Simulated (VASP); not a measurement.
# Co (P6_3/mmc) in VASP: notebook, part 2 of 2

VASP 6.6.1.

**3. Single point, PBE, collinear spin, ferromagnetic start**

File INCAR:

```
SYSTEM = Co
PREC = Accurate
ENCUT = 520
EDIFF = 1E-6
ISMEAR = -1
SIGMA = 0.6
LREAL = .FALSE.
LASPH = .TRUE.
NELM = 150
ALGO = Normal
ISIF = 2
LWAVE = .FALSE.
LCHARG = .FALSE.
ISPIN = 2
MAGMOM = 1.69 1.69
LORBIT = 11
LMAXMIX = 4
GGA = PE
NBANDS = 20
```

File KPOINTS:

```
Automatic mesh
0
G
  14 14 8
  0 0 0
```

File POSCAR:

```
Co
1.0
    2.4935221926      0.0000000000      0.0000000000
   -1.2467610963      2.1594535637      0.0000000000
    0.0000000000      0.0000000000      4.0277844638
Co
2
Direct
    0.3333333333      0.6666666667      0.2500000000
    0.6666666667      0.3333333333      0.7500000000
```

Potentials or basis: VASP PAW PBE potentials, release 64 (Co).

On the command line:

```
cat potpaw_PBE.64/Co/POTCAR > POTCAR
mpirun -np 1 vasp_std > vasp.out
```

OUTCAR:

```text
SYSTEM = Co
   PREC = Accurate
   ENCUT = 520
   EDIFF = 1E-6
   ISMEAR = -1
   LREAL = .FALSE.
   LASPH = .TRUE.
   NELM = 150
   ISIF = 2
   ISPIN = 2
   LORBIT = 11
   GGA = PE

 ion  position               nearest neighbor table
   1  0.333  0.667  0.250-   2 2.48   2 2.48   2 2.48   2 2.48   2 2.48   2 2.48
   2  0.667  0.333  0.750-   1 2.48   1 2.48   1 2.48   1 2.48   1 2.48   1 2.48

  LATTYP: Found a hexagonal cell.
 ALAT       =     2.4935221926
 C/A-ratio  =     1.6152992244

  Lattice vectors:

 A1 = (   2.4935221926,   0.0000000000,   0.0000000000)
 A2 = (  -1.2467610963,   2.1594535637,   0.0000000000)
 A3 = (   0.0000000000,   0.0000000000,   4.0277844638)

Analysis of symmetry for initial positions (statically):
=====================================================================
 Subroutine PRICEL returns:
 Original cell was already a primitive cell.

 Routine SETGRP: Setting up the symmetry group for a
 hexagonal supercell.

 Subroutine GETGRP returns: Found 24 space group operations
 (whereof 12 operations were pure point group operations)
 out of a pool of 24 trial point group operations.

The static configuration has the point symmetry D_3d.
 The point group associated with its full space group is D_6h.

Analysis of symmetry for dynamics (positions and initial velocities):
=====================================================================
 Subroutine PRICEL returns:
 Original cell was already a primitive cell.

 Routine SETGRP: Setting up the symmetry group for a
 hexagonal supercell.

 Subroutine GETGRP returns: Found 24 space group operations
 (whereof 12 operations were pure point group operations)
 out of a pool of 24 trial point group operations.

The dynamic configuration has the point symmetry D_3d.
 The point group associated with its full space group is D_6h.

Analysis of structural, dynamic, and magnetic symmetry:
=====================================================================
 Subroutine PRICEL returns:
 Original cell was already a primitive cell.

 Routine SETGRP: Setting up the symmetry group for a
 hexagonal supercell.

 Subroutine GETGRP returns: Found 24 space group operations
 (whereof 12 operations were pure point group operations)
 out of a pool of 24 trial point group operations.

The overall configuration has the point symmetry D_3d.
 The point group associated with its full space group is D_6h.

 Subroutine INISYM returns: Found 24 space group operations
 (whereof 12 operations are pure point group operations),
 and found     1 'primitive' translations

----------------------------------------------------------------------------------------

                                     Primitive cell

  volume of cell :      21.6882

  direct lattice vectors                    reciprocal lattice vectors
     2.493522193  0.000000000  0.000000000     0.401039142  0.231540056  0.000000000
    -1.246761096  2.159453564  0.000000000     0.000000000  0.463080113  0.000000000
     0.000000000  0.000000000  4.027784464     0.000000000  0.000000000  0.248275450

  length of vectors
     2.493522193  2.493522193  4.027784464     0.463080113  0.463080113  0.248275450

  position of ions in fractional coordinates (direct lattice)
     0.333333333  0.666666667  0.250000000
     0.666666667  0.333333333  0.750000000

  ion indices of the primitive-cell ions
   primitive index   ion index
[... 63 lines left out ...]
   NGXF,Y,Z  is equivalent  to a cutoff of  26.67, 26.67, 24.76 a.u.
 SYSTEM =  Co
   PREC   = accura    normal or accurate (medium, high low for compatibility)
   ISTART =      0    job   : 0-new  1-cont  2-samecut
   ICHARG =      2    charge: 1-file 2-atom 10-const
   ISPIN  =      2    spin polarized calculation?
   LNONCOLLINEAR =      F non collinear calculations
   LSORBIT =      F    spin-orbit coupling
   LASPH  =      T    aspherical Exc in radial PAW
   ENCUT  =  520.0 eV  38.22 Ry    6.18 a.u.   4.64  4.64  7.49*2*pi/ulx,y,z
   NELM   =    150;   NELMIN=  2; NELMDL= -5     # of ELM steps
   EDIFF  = 0.1E-05   stopping-criterion for ELM
   LREAL  =      F    real-space projection
   EDIFFG = 0.1E-04   stopping-criterion for IOM
   NSW    =      0    number of steps for IOM
   IBRION =     -1    ionic relax: 0-MD 1-quasi-New 2-CG
   NFREE  =      0    steps in history (QN), initial steepest desc. (CG)
   ISIF   =      2    stress and relaxation
   ISYM   =      2    0-nonsym 1-usesym 2-fastsym
   POTIM  = 0.5000    time-step for ionic-motion
   TEBEG  =    0.0;   TEEND  =   0.0 temperature during run
   PSTRESS=    0.0 pullay stress
   NELECT =      18.0000    total number of electrons
   NUPDOWN=      -1.0000    fix difference up-down
   EMIN   =  10.00;   EMAX   =-10.00  energy-range for DOS
   EFERMI =   0.00;   METHOD = LEGACY
   ISMEAR =    -1;   SIGMA  =   0.60  broadening in eV -4-tet -1-fermi 0-gaus
   EFERMI_NEDOS =   21; number of points for ismear=-14 and -15
   IALGO  =     38    algorithm
   IMIX   =      4    mixing-type and parameters
     AMIX     =   0.40;   BMIX     =  1.00
     AMIX_MAG =   1.60;   BMIX_MAG =  1.00
  volume/ion in A,a.u.               =      10.84        73.18
  Fermi-wavevector in a.u.,A,eV,Ry     =   1.538478  2.907301 32.203818  2.366914
  Thomas-Fermi vector in A             =   2.644841
   LORBIT       =     11    0 simple, 1 ext, 2 COOP (PROOUT), +10 PAW based schemes
   GGA     = PE    functional components
   LHFCALC =     F    Hartree Fock is set to
   AEXX    =    0.0000 exact exchange contribution
   IVDW    =     0    specifies the selected vdW correction
   LEPSILON=     F    determine dielectric tensor
   LRPA    =     F    only Hartree local field effects (RPA)
 spin polarized calculation
  energy-cutoff  :      520.00
  volume of cell :       21.69
 maximum number of plane-waves:       597
 NGX is ok and might be reduce to    20

 number of electron      17.9999996 magnetization       0.0241222

 number of electron      17.9999996 magnetization      -0.0013405

 Free energy of the ion-electron system (eV)
  ---------------------------------------------------
  ext. energy  EPLUGINS =         0.00000000
  ---------------------------------------------------
  free energy    TOTEN  =       -15.89826633 eV

  energy without entropy =      -12.08614565  energy(sigma->0) =      -13.99220599

 E-fermi :  10.3680     XC(G=0): -13.4206

 val. band max:       10.3670043992   @ k =   0.0714   0.0000   0.3750
 cond. band min:      10.3689960100   @ k =   0.1429   0.0000   0.2500
 fundamental gap:      0.0019916108
 Fermi energy:        10.3680013775

 spin component 1

 k-point     1 :       0.0000    0.0000    0.0000
  band No.  band energies     occupation
      1       1.3480      1.00000
      2       5.6261      0.99963
      3       8.4825      0.95861
      4       8.5003      0.95742
      5       8.5003      0.95742
      6       8.8397      0.92738
[... 541 lines left out ...]
     19      27.2698      0.00000
     20      42.9801      0.00000

 [... further k-points ...]

 spin component 2

 k-point     1 :       0.0000    0.0000    0.0000
  band No.  band energies     occupation
      1       1.3480      1.00000
      2       5.6257      0.99963
      3       8.4819      0.95866
      4       8.4996      0.95746
      5       8.4996      0.95746
      6       8.8390      0.92746
[... 541 lines left out ...]
     19      27.2696      0.00000
     20      42.9800      0.00000

 [... further k-points ...]
[... 5 lines left out ...]
  --------------------------------------------------------------------------------------
  -------------------------------------------------------------------------------------
  Total        0.5769709      0.5769709      0.7708667     -0.0000000      0.0000000      0.0000000
  in kB       42.6227230     42.6227230     56.9464324     -0.0000000      0.0000000      0.0000000
  external PRESSURE =      47.3972928 kB  Pullay stress =       0.0000000 kB

 VOLUME and BASIS-vectors are now :
 -----------------------------------------------------------------------------
  energy-cutoff  :      520.00
  volume of cell :       21.69
      direct lattice vectors                 reciprocal lattice vectors
     2.493522193  0.000000000  0.000000000     0.401039142  0.231540056  0.000000000
    -1.246761096  2.159453564  0.000000000     0.000000000  0.463080113  0.000000000
     0.000000000  0.000000000  4.027784464     0.000000000  0.000000000  0.248275450

 POSITION                                       TOTAL-FORCE (eV/Angst)
 -----------------------------------------------------------------------------------
     -0.00000      1.43964      1.00695         0.000000     -0.000000      0.000000
      1.24676      0.71982      3.02084        -0.000000      0.000000     -0.000000
 -----------------------------------------------------------------------------------
    total drift:                               -0.000000      0.000000     -0.000000

  FREE ENERGIE OF THE ION-ELECTRON SYSTEM (eV)
  ---------------------------------------------------
  free  energy   TOTEN  =       -15.8982663292 eV

  energy  without entropy=      -12.0861456527  energy(sigma->0) =      -13.99220599

 total charge

# of ion       s       p       d       tot
------------------------------------------
    1        0.490   0.520   7.268   8.278
    2        0.490   0.520   7.268   8.278
--------------------------------------------------
tot          0.979   1.041  14.537  16.557

 magnetization (x)

# of ion       s       p       d       tot
------------------------------------------
    1        0.000   0.000  -0.001  -0.001
    2        0.000   0.000  -0.001  -0.001
--------------------------------------------------
tot          0.000   0.000  -0.001  -0.001
```

It took 49 s on 1 thread of Intel Xeon 6975P-C (Granite Rapids), shared host; peak memory 0.19 GiB.

What came out:

| Property | Result |
| --- | --- |
| Free energy | -15.8983 eV |
| Pressure | 4.7 GPa |
| Band gap on the k mesh | zero (filled and empty bands overlap) |
| Net moment | 0.00 μB per cell |
| Valence electrons inside the program's atomic spheres | Co 8.28 |

Stress tensor (GPa, compression positive):
```
4.26 0.00 0.00
0.00 4.26 0.00
0.00 0.00 5.69
```

Caveat: the cell stands under pressure; so wide a smearing shifts energies and pressures; the moments typed at the start vanished in this run.

**4. Single point, PBE, collinear spin, ferromagnetic start**

File INCAR:

```
  PREC = Accurate
  ENCUT = 520
  EDIFF = 1E-7
  ISMEAR = -1
  SIGMA = 1.0
  LREAL = False
  LASPH = True
  NELM = 150
  ALGO = Normal
  ISIF = 2
  LWAVE = False
  LCHARG = False
  ISPIN = 2
  MAGMOM = 1.69 1.69
  LORBIT = 11
  LMAXMIX = 4
  GGA = PE
  NBANDS = 20
```

File KPOINTS:

```
regular mesh
0
Gamma
  14 14 8
```

POSCAR is that of step 3.

Potentials or basis: VASP PAW PBE potentials, release 64 (Co).

On the command line:

```
cat potpaw_PBE.64/Co/POTCAR > POTCAR
mpirun -np 1 vasp_std > vasp.out
```

OUTCAR:

```text
PREC = Accurate
   ENCUT = 520
   EDIFF = 1E-7
   ISMEAR = -1
   LREAL = False
   LASPH = True
   NELM = 150
   ISIF = 2
   ISPIN = 2
   LORBIT = 11
   GGA = PE

 ion  position               nearest neighbor table
   1  0.333  0.667  0.250-   2 2.48   2 2.48   2 2.48   2 2.48   2 2.48   2 2.48
   2  0.667  0.333  0.750-   1 2.48   1 2.48   1 2.48   1 2.48   1 2.48   1 2.48

  LATTYP: Found a hexagonal cell.
 ALAT       =     2.4935221926
 C/A-ratio  =     1.6152992244

  Lattice vectors:

 A1 = (   2.4935221926,   0.0000000000,   0.0000000000)
 A2 = (  -1.2467610963,   2.1594535637,   0.0000000000)
 A3 = (   0.0000000000,   0.0000000000,   4.0277844638)

Analysis of symmetry for initial positions (statically):
=====================================================================
 Subroutine PRICEL returns:
 Original cell was already a primitive cell.

 Routine SETGRP: Setting up the symmetry group for a
 hexagonal supercell.

 Subroutine GETGRP returns: Found 24 space group operations
 (whereof 12 operations were pure point group operations)
 out of a pool of 24 trial point group operations.

The static configuration has the point symmetry D_3d.
 The point group associated with its full space group is D_6h.

Analysis of symmetry for dynamics (positions and initial velocities):
=====================================================================
 Subroutine PRICEL returns:
 Original cell was already a primitive cell.

 Routine SETGRP: Setting up the symmetry group for a
 hexagonal supercell.

 Subroutine GETGRP returns: Found 24 space group operations
 (whereof 12 operations were pure point group operations)
 out of a pool of 24 trial point group operations.

The dynamic configuration has the point symmetry D_3d.
 The point group associated with its full space group is D_6h.

Analysis of structural, dynamic, and magnetic symmetry:
[... 147 lines left out ...]
 NGX is ok and might be reduce to    20

 number of electron      17.9999996 magnetization       0.0006478

 number of electron      17.9999996 magnetization      -0.0002164

 Free energy of the ion-electron system (eV)
  ---------------------------------------------------
  ext. energy  EPLUGINS =         0.00000000
  ---------------------------------------------------
  free energy    TOTEN  =       -18.88048190 eV

  energy without entropy =      -10.46365670  energy(sigma->0) =      -14.67206930

 E-fermi :  10.7367     XC(G=0): -13.4220

 val. band max:       10.7316583585   @ k =   0.5000  -0.0000   0.0000
 cond. band min:      10.7453937469   @ k =   0.2857   0.2143   0.3750
 fundamental gap:      0.0137353884
 Fermi energy:        10.7367353905

 spin component 1

 k-point     1 :       0.0000    0.0000    0.0000
  band No.  band energies     occupation
      1       1.3550      0.99992
      2       5.6614      0.99379
      3       8.5418      0.89979
      4       8.5572      0.89840
      5       8.5572      0.89840
      6       8.8986      0.86272
[... 541 lines left out ...]
     19      27.2848      0.00000
     20      42.9936      0.00000

 [... further k-points ...]

 spin component 2

 k-point     1 :       0.0000    0.0000    0.0000
  band No.  band energies     occupation
      1       1.3550      0.99992
      2       5.6613      0.99379
      3       8.5417      0.89980
      4       8.5571      0.89841
      5       8.5571      0.89841
      6       8.8985      0.86274
[... 541 lines left out ...]
     19      27.2848      0.00000
     20      42.9935      0.00000

 [... further k-points ...]
[... 5 lines left out ...]
  --------------------------------------------------------------------------------------
  -------------------------------------------------------------------------------------
  Total        2.7227296      2.7227296      3.0804590      0.0000000      0.0000000     -0.0000000
  in kB      201.1369046    201.1369046    227.5635399      0.0000000      0.0000000     -0.0000000
  external PRESSURE =     209.9457830 kB  Pullay stress =       0.0000000 kB

 VOLUME and BASIS-vectors are now :
 -----------------------------------------------------------------------------
  energy-cutoff  :      520.00
  volume of cell :       21.69
      direct lattice vectors                 reciprocal lattice vectors
     2.493522193  0.000000000  0.000000000     0.401039142  0.231540056  0.000000000
    -1.246761096  2.159453564  0.000000000     0.000000000  0.463080113  0.000000000
     0.000000000  0.000000000  4.027784464     0.000000000  0.000000000  0.248275450

 POSITION                                       TOTAL-FORCE (eV/Angst)
 -----------------------------------------------------------------------------------
     -0.00000      1.43964      1.00695         0.000000     -0.000000      0.000000
      1.24676      0.71982      3.02084        -0.000000      0.000000      0.000000
 -----------------------------------------------------------------------------------
    total drift:                               -0.000000      0.000000     -0.000000

  FREE ENERGIE OF THE ION-ELECTRON SYSTEM (eV)
  ---------------------------------------------------
  free  energy   TOTEN  =       -18.8804819008 eV

  energy  without entropy=      -10.4636566996  energy(sigma->0) =      -14.67206930

 total charge

# of ion       s       p       d       tot
------------------------------------------
    1        0.497   0.537   7.246   8.280
    2        0.497   0.537   7.246   8.280
--------------------------------------------------
tot          0.994   1.075  14.492  16.561

 magnetization (x)

# of ion       s       p       d       tot
------------------------------------------
    1        0.000   0.000  -0.000  -0.000
    2        0.000   0.000  -0.000  -0.000
--------------------------------------------------
tot          0.000   0.000  -0.000  -0.000
```

Run time: 43 s. Hardware: 1 thread of Intel Xeon 6975P-C (Granite Rapids), shared host; peak memory 0.2 GiB.

What came out:

* Free energy: -18.8805 eV
* Pressure: 21.0 GPa
* Band gap on the k mesh: zero (filled and empty bands overlap)
* Net moment: 0.00 μB per cell
* Valence electrons inside the program's atomic spheres: Co 8.28

Stress tensor (GPa, compression positive):
```
20.11  0.00  0.00
 0.00 20.11  0.00
 0.00  0.00 22.76
```

Levels at points of the mesh, in eV from the Fermi level:
Spin up:
```csv
k point,band 8,band 9,band 10,band 11,band 12,band 13
"(0.00, 0.00, 0.00)",-1.46,-1.46,-0.56,-0.29,-0.29,6.43
"(0.50, 0.00, 0.00)",-0.16,-0.05,-0.01,1.45,3.35,9.45
"(0.00, 0.00, 0.50)",-2.25,-0.62,-0.62,-0.62,-0.62,14.80
"(0.50, 0.00, 0.50)",-0.75,-0.07,-0.07,1.38,1.38,7.26
```
Spin down:
```csv
k point,band 7,band 8,band 9,band 10,band 11,band 12,band 13,band 14
"(0.00, 0.00, 0.00)",-1.84,-1.46,-1.46,-0.56,-0.29,-0.29,6.43,21.34
"(0.50, 0.00, 0.00)",-1.80,-0.16,-0.05,-0.01,1.45,3.35,9.45,10.08
"(0.00, 0.00, 0.50)",-2.25,-2.25,-0.62,-0.62,-0.62,-0.62,14.80,14.80
"(0.50, 0.00, 0.50)",-0.75,-0.75,-0.07,-0.07,1.38,1.38,7.26,7.26
```

Caveat: the cell stands under pressure; so wide a smearing shifts energies and pressures; the moments typed at the start vanished in this run.
